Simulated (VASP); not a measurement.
# LaHf2Co2 (I4/mmm) in VASP: single point with r2SCAN

Aim: the single point of LaHf2Co2 with r2SCAN.

Everything below comes from runs of VASP 6.6.1. Logs are shortened: lines on timing, memory, paths and dates and some standing lists are left out, and cuts for length are marked.

### 1 The cell of the first run

The structure is tetragonal, space group I4/mmm (No. 139). Conventional cell: a = 4.058 Å, b = 4.058 Å, c = 11.465 Å, α = 90.00°, β = 90.00°, γ = 90.00°. La (site symmetry 4/mmm) has 10 Hf at 3.21 to 4.30 Å and 8 Co at 3.51 Å and 4 La at 4.06 Å within 4.3 Å. Within 3.3 Å of Co (site symmetry -4m2) lie 4 Hf at 2.48 Å and 4 Co at 2.87 Å. Within 3.3 Å of Hf (site symmetry 4mm) lie 4 Co at 2.48 Å and 1 Hf at 2.87 Å and 4 La at 3.21 Å.

### 2 Single point, r2SCAN

POSCAR reads:

```
LaHf2Co2
1.0
    0.0000000000      4.0581530000      0.0000000000
    4.0581530000      0.0000000000      0.0000000000
    2.0290760000      2.0290760000     -5.7323960000
La Co Hf
1 2 2
Direct
    0.0000000000      0.0000000000      0.0000000000
    0.7500000000      0.2500000000      0.5000000000
    0.2500000000      0.7500000000      0.5000000000
    0.3750000000      0.3750000000      0.2500000000
    0.6250000000      0.6250000000      0.7500000000
```

INCAR.step1 reads:

```
PREC = Accurate
ENCUT = 520
ISMEAR = -5
SIGMA = 0.1
LREAL = False
LASPH = True
NELM = 100
NBANDS = 32
GGA = PE
ALGO = Normal
EDIFF = 1E-4
LWAVE = True
LCHARG = False
```

INCAR.step2 reads:

```
PREC = Accurate
ENCUT = 520
EDIFF = 1E-6
ISMEAR = -5
SIGMA = 0.1
LREAL = False
LASPH = True
NELM = 100
ALGO = Normal
ISIF = 2
LWAVE = False
LCHARG = True
METAGGA = R2SCAN
LMIXTAU = True
LELF = True
LVHAR = True
NBANDS = 32
ISTART = 1
```

KPOINTS reads:

```
regular mesh
0
Gamma
  8 8 8
```

Potentials or basis: VASP PAW PBE potentials, release 64 (La, Co, Hf_pv).

Command:

```console
> cat potpaw_PBE.64/La/POTCAR potpaw_PBE.64/Co/POTCAR potpaw_PBE.64/Hf_pv/POTCAR > POTCAR
> cp INCAR.step1 INCAR
> mpirun -np 1 vasp_std > vasp.out
> cp INCAR.step2 INCAR
> mpirun -np 1 vasp_std > vasp.out
```

OUTCAR:

```text
PREC = Accurate
   ENCUT = 520
   EDIFF = 1E-6
   ISMEAR = -5
   LREAL = False
   LASPH = True
   NELM = 100
   ISIF = 2
   METAGGA = R2SCAN
   ISTART = 1

 ion  position               nearest neighbor table
   1  0.000  0.000  0.000-   4 3.21   5 3.21   5 3.21   5 3.21   4 3.21   4 3.21   5 3.21   4 3.21

   2  0.750  0.250  0.500-   4 2.48   5 2.48   4 2.48   5 2.48   3 2.87   3 2.87   3 2.87   3 2.87

   3  0.250  0.750  0.500-   4 2.48   5 2.48   4 2.48   5 2.48   2 2.87   2 2.87   2 2.87   2 2.87

   4  0.375  0.375  0.250-   2 2.48   3 2.48   3 2.48   2 2.48   5 2.87   1 3.21   1 3.21   1 3.21
                             1 3.21
   5  0.625  0.625  0.750-   2 2.48   3 2.48   3 2.48   2 2.48   4 2.87   1 3.21   1 3.21   1 3.21
                             1 3.21

  LATTYP: Found a body centered tetragonal cell.
 ALAT       =     4.0581530000
 C/A-ratio  =     2.8251256175

  Lattice vectors:

 A1 = (  -2.0290760000,   2.0290770000,   5.7323960000)
 A2 = (   2.0290770000,  -2.0290760000,   5.7323960000)
 A3 = (   2.0290760000,   2.0290760000,  -5.7323960000)

Analysis of symmetry for initial positions (statically):
=====================================================================
 Subroutine PRICEL returns:
 Original cell was already a primitive cell.

 Routine SETGRP: Setting up the symmetry group for a
 body centered tetragonal supercell.

 Subroutine GETGRP returns: Found 16 space group operations
 (whereof 16 operations were pure point group operations)
 out of a pool of 16 trial point group operations.

The static configuration has the point symmetry D_4h.

Analysis of symmetry for dynamics (positions and initial velocities):
=====================================================================
 Subroutine PRICEL returns:
 Original cell was already a primitive cell.

 Routine SETGRP: Setting up the symmetry group for a
 body centered tetragonal supercell.

 Subroutine GETGRP returns: Found 16 space group operations
 (whereof 16 operations were pure point group operations)
 out of a pool of 16 trial point group operations.

The dynamic configuration has the point symmetry D_4h.

 Subroutine INISYM returns: Found 16 space group operations
 (whereof 16 operations are pure point group operations),
 and found     1 'primitive' translations

----------------------------------------------------------------------------------------

                                     Primitive cell

  volume of cell :      94.4046

  direct lattice vectors                    reciprocal lattice vectors
     0.000000000  4.058153000  0.000000000     0.000000000  0.246417520  0.087223541
     4.058153000  0.000000000  0.000000000     0.246417520  0.000000000  0.087223541
     2.029076000  2.029076000 -5.732396000     0.000000000  0.000000000 -0.174447125

  length of vectors
     4.058153000  4.058153000  6.410511893     0.261399198  0.261399198  0.174447125

  position of ions in fractional coordinates (direct lattice)
     0.000000000  0.000000000  0.000000000
     0.750000000  0.250000000  0.500000000
     0.250000000  0.750000000  0.500000000
     0.375000000  0.375000000  0.250000000
     0.625000000  0.625000000  0.750000000

  ion indices of the primitive-cell ions
   primitive index   ion index
                 1           1
                 2           2
                 3           3
                 4           4
                 5           5

----------------------------------------------------------------------------------------

 KPOINTS: regular mesh

Automatic generation of k-mesh.
 Grid dimensions read from file:
 generate k-points for:    8    8    8

 Generating k-lattice:

  Cartesian coordinates                     Fractional coordinates (reciprocal lattice)
     0.000000000  0.030802190  0.010902943     0.125000000  0.000000000  0.000000000
     0.030802190  0.000000000  0.010902943     0.000000000  0.125000000  0.000000000
     0.000000000  0.000000000 -0.021805891     0.000000000  0.000000000  0.125000000

  Length of vectors
     0.032674900  0.032674900  0.021805891

  Shift w.r.t. Gamma in fractional coordinates (k-lattice)
     0.000000000  0.000000000  0.000000000

 TETIRR: Found   1382 inequivalent tetrahedra from     3072

 Subroutine IBZKPT returns following result:
 ===========================================

 Found     59 irreducible k-points:

 Following reciprocal coordinates:
            Coordinates               Weight
  0.000000  0.000000  0.000000      1.000000
  0.125000  0.000000  0.000000      8.000000
  0.250000  0.000000  0.000000      8.000000
  0.375000  0.000000 -0.000000      8.000000
  0.500000  0.000000  0.000000      4.000000
  0.125000  0.125000  0.000000      8.000000
[... 16 lines left out ...]
  0.250000  0.000000  0.125000      4.000000
  0.375000  0.000000  0.125000      8.000000
 [... further k-points ...]
   k-points           NKPTS =     59   k-points in BZ     NKDIM =     59   number of bands    NBANDS=     32
   number of dos      NEDOS =    301   number of ions     NIONS =      5
   total plane-waves  NPLWV =  43200
   dimension x,y,z NGX =    30 NGY =   30 NGZ =   48
   dimension x,y,z NGXF=    60 NGYF=   60 NGZF=   96
   ions per type =               1   2   2
   NGX,Y,Z   is equivalent  to a cutoff of  12.29, 12.29, 12.45 a.u.
   NGXF,Y,Z  is equivalent  to a cutoff of  24.58, 24.58, 24.90 a.u.
 SYSTEM =  unknown system
   PREC   = accura    normal or accurate (medium, high low for compatibility)
   ISTART =      1    job   : 0-new  1-cont  2-samecut
   ICHARG =      0    charge: 1-file 2-atom 10-const
   ISPIN  =      1    spin polarized calculation?
   LNONCOLLINEAR =      F non collinear calculations
   LSORBIT =      F    spin-orbit coupling
   LASPH  =      T    aspherical Exc in radial PAW
   ENCUT  =  520.0 eV  38.22 Ry    6.18 a.u.   7.55  7.55 11.92*2*pi/ulx,y,z
   NELM   =    100;   NELMIN=  2; NELMDL=  0     # of ELM steps
   EDIFF  = 0.1E-05   stopping-criterion for ELM
   LREAL  =      F    real-space projection
   EDIFFG = 0.1E-04   stopping-criterion for IOM
   NSW    =      0    number of steps for IOM
   IBRION =     -1    ionic relax: 0-MD 1-quasi-New 2-CG
   NFREE  =      0    steps in history (QN), initial steepest desc. (CG)
   ISIF   =      2    stress and relaxation
   ISYM   =      2    0-nonsym 1-usesym 2-fastsym
   POTIM  = 0.5000    time-step for ionic-motion
   TEBEG  =    0.0;   TEEND  =   0.0 temperature during run
   PSTRESS=    0.0 pullay stress
   NELECT =      49.0000    total number of electrons
   NUPDOWN=      -1.0000    fix difference up-down
   EMIN   =  10.00;   EMAX   =-10.00  energy-range for DOS
   EFERMI =   0.00;   METHOD = LEGACY
   ISMEAR =    -5;   SIGMA  =   0.10  broadening in eV -4-tet -1-fermi 0-gaus
   EFERMI_NEDOS =   21; number of points for ismear=-14 and -15
   IALGO  =     38    algorithm
   IMIX   =      4    mixing-type and parameters
     AMIX     =   0.40;   BMIX     =  1.00
     AMIX_MAG =   1.60;   BMIX_MAG =  1.00
  volume/ion in A,a.u.               =      18.88       127.41
  Fermi-wavevector in a.u.,A,eV,Ry     =   1.315657  2.486230 23.551032  1.730952
  Thomas-Fermi vector in A             =   2.445824
   LORBIT       =      0    0 simple, 1 ext, 2 COOP (PROOUT), +10 PAW based schemes
   METAGGA = R2SCAN    functional components
   LHFCALC =     F    Hartree Fock is set to
   AEXX    =    0.0000 exact exchange contribution
   IVDW    =     0    specifies the selected vdW correction
   LEPSILON=     F    determine dielectric tensor
   LRPA    =     F    only Hartree local field effects (RPA)
 non-spin polarized calculation
 Fermi weights with tetrahedron method with Bloechl corrections
  energy-cutoff  :      520.00
  volume of cell :       94.40
 maximum number of plane-waves:      2574
   NGX = 15   NGY = 15   NGZ = 23

 number of electron      49.0000001 magnetization

 Free energy of the ion-electron system (eV)
  ---------------------------------------------------
  ext. energy  EPLUGINS =         0.00000000
  ---------------------------------------------------
  free energy    TOTEN  =      -144.82487880 eV

  energy without entropy =     -144.82487880  energy(sigma->0) =     -144.82487880

 E-fermi :   7.5364     XC(G=0): -12.4388

 val. band max:        7.6341285493   @ k =  -0.1250   0.1250   0.0000
 cond. band min:       7.5058217553   @ k =  -0.1250   0.3750   0.1250
 fundamental gap:     -0.1283067939
 Fermi energy:         7.5363990441

 k-point     1 :       0.0000    0.0000    0.0000
  band No.  band energies     occupation
      1     -25.5489      2.00000
      2     -24.0406      2.00000
      3     -23.8652      2.00000
      4     -23.8652      2.00000
      5     -23.8004      2.00000
      6     -23.8004      2.00000
[... 24 lines left out ...]
     31       9.5214      0.00000
     32      10.1269      0.00000

 k-point     2 :       0.1250    0.0000    0.0000
  band No.  band energies     occupation
      1     -25.5476      2.00000
      2     -24.0474      2.00000
      3     -23.8649      2.00000
      4     -23.8565      2.00000
      5     -23.8056      2.00000
      6     -23.7994      2.00000
[... 24 lines left out ...]
     31       9.7974      0.00000
     32      10.2410      0.00000

 k-point     3 :       0.2500    0.0000    0.0000
  band No.  band energies     occupation
      1     -25.5448      2.00000
      2     -24.0583      2.00000
      3     -23.8640      2.00000
      4     -23.8413      2.00000
      5     -23.8178      2.00000
      6     -23.7970      2.00000
[... 24 lines left out ...]
     31      10.2813      0.00000
     32      10.4241      0.00000

 k-point     4 :       0.3750    0.0000   -0.0000
  band No.  band energies     occupation
      1     -25.5425      2.00000
      2     -24.0631      2.00000
      3     -23.8631      2.00000
      4     -23.8336      2.00000
      5     -23.8280      2.00000
      6     -23.7947      2.00000
[... 654 lines left out ...]
     31       9.6293      0.00000
     32      10.1965      0.00000

 k-point    23 :       0.2500    0.0000    0.1250
  band No.  band energies     occupation
      1     -25.5445      2.00000
      2     -24.0624      2.00000
      3     -23.8632      2.00000
      4     -23.8394      2.00000
      5     -23.8192      2.00000
      6     -23.7978      2.00000
[... 24 lines left out ...]
     31      10.3542      0.00000
     32      10.4405      0.00000

 k-point    24 :       0.3750    0.0000    0.1250
  band No.  band energies     occupation
      1     -25.5422      2.00000
      2     -24.0677      2.00000
      3     -23.8623      2.00000
      4     -23.8324      2.00000
      5     -23.8283      2.00000
      6     -23.7955      2.00000
[... 24 lines left out ...]
     31      10.4100      0.00000
     32      10.5409      0.00000

 [... further k-points ...]

------------------------ aborting loop because EDIFF is reached ----------------------------------------

  FORCE on cell =-STRESS in cart. coord.  units (eV):
  Direction    XX          YY          ZZ          XY          YZ          ZX
  --------------------------------------------------------------------------------------
  -------------------------------------------------------------------------------------
  Total        2.3798418      2.3798418      5.7252622      0.0000000      0.0000005      0.0000005
  in kB       40.3892370     40.3892370     97.1656914      0.0000000      0.0000085      0.0000085
  external PRESSURE =      59.3147218 kB  Pullay stress =       0.0000000 kB

 VOLUME and BASIS-vectors are now :
 -----------------------------------------------------------------------------
  energy-cutoff  :      520.00
  volume of cell :       94.40
      direct lattice vectors                 reciprocal lattice vectors
     0.000000000  4.058153000  0.000000000     0.000000000  0.246417520  0.087223541
     4.058153000  0.000000000  0.000000000     0.246417520  0.000000000  0.087223541
     2.029076000  2.029076000 -5.732396000     0.000000000  0.000000000 -0.174447125

 POSITION                                       TOTAL-FORCE (eV/Angst)
 -----------------------------------------------------------------------------------
      0.00000      0.00000      0.00000         0.000000      0.000000      0.000000
      2.02908      4.05815     -2.86620        -0.000000     -0.000000      0.000000
      4.05815      2.02908     -2.86620         0.000000     -0.000000      0.000000
      2.02908      2.02908     -1.43310        -0.000000     -0.000000     -2.242078
      4.05815      4.05815     -4.29930         0.000000      0.000000      2.242078
 -----------------------------------------------------------------------------------
    total drift:                                0.000000      0.000000      0.000000

  FREE ENERGIE OF THE ION-ELECTRON SYSTEM (eV)
  ---------------------------------------------------
  free  energy   TOTEN  =      -144.8248788037 eV

  energy  without entropy=     -144.8248788037  energy(sigma->0) =     -144.82487880
```

Wall time 19 min (1 thread of AMD EPYC 7R43 (Zen 3), shared host); peak memory 0.32 GiB.

What came out:

- Free energy: -144.8249 eV
- Pressure: 5.9 GPa
- Largest force: 2.242 eV/Å
- Band gap on the k mesh: zero (an odd number of electrons rules out a gap without spin polarisation)

Forces on the atoms (eV/Å):
```
La   0.000  0.000  0.000
Co   0.000  0.000  0.000
Co   0.000  0.000  0.000
Hf   0.000  0.000 -2.242
Hf   0.000  0.000  2.242
```

Caveat: the stress differs along the axes, from 4 to 10 GPa; the PAW data sets were made with another functional, which shifts forces and pressure a little; spin-orbit coupling is left out, which moves the levels of the heavy elements; the run has no spin polarisation; tetrahedron occupations give inexact forces and stress in metals.
